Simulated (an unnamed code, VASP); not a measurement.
**HfTe2W2 in VASP and in the unnamed code**

```
CELL_PARAMETERS angstrom
-2.44321 2.44321 4.72418
2.44321 -2.44321 4.72418
2.44321 2.44321 -4.72418
ATOMIC_POSITIONS crystal
Hf 0.00000 0.00000 0.00000
Te 0.75000 0.25000 0.50000
Te 0.25000 0.75000 0.50000
W 0.62481 0.62481 0.00000
W 0.37519 0.37519 0.00000
```

Change from the starting cell: species swapped into the EuSi2Au2 type (I4/mmm, No. 139).

Alike in both runs: functional PBE; k mesh 12 × 12 × 12; occupations gaussian, width 0.1 eV; no spin polarisation.

The unnamed code relaxed the structure, and its values are those at the end. VASP's run is a single point on that final structure, the one shown.

|  | VASP | unnamed code |
| --- | --- | --- |
| version | VASP 6.6.1 | unnamed code |
| potentials or method | VASP PAW PBE potentials, release 64 (Hf_pv, Te, W_sv) | scalar-relativistic, plane waves, PAW |
| plane-wave cutoff (eV) | 520 | 420 |
| valence electrons in the cell | 50 | 86 |

```tsv
	VASP	unnamed code	unnamed code less VASP
gap on the k mesh at the Fermi level (eV)	none	none	-
pressure (GPa)	0.0	0.0	0.00
rms of the force components (eV/Å)	0.044	0.004	-0.0402
```

A gap of «none» marks a metal or a gap that the smearing closes. VASP's potentials hold 50 valence electrons a cell and the unnamed code's 86, so a difference there can come from the potentials and not from the codes.

Neither program's run includes spin-orbit coupling.

Time and hardware:

- unnamed code: 282 s of wall time on 1 thread of an Intel Xeon Platinum 8259CL (Skylake/Cascade Lake), started by `dft run input.yaml --threads 1 --pin off --max-ram 2560MiB --backend cpu --events-out ev --progress --plain --runs-dir out`.

Each run was timed once on a shared host, so it is rough. The unnamed code's time covers its whole relaxation, of 5 steps. The unnamed code was a development build.
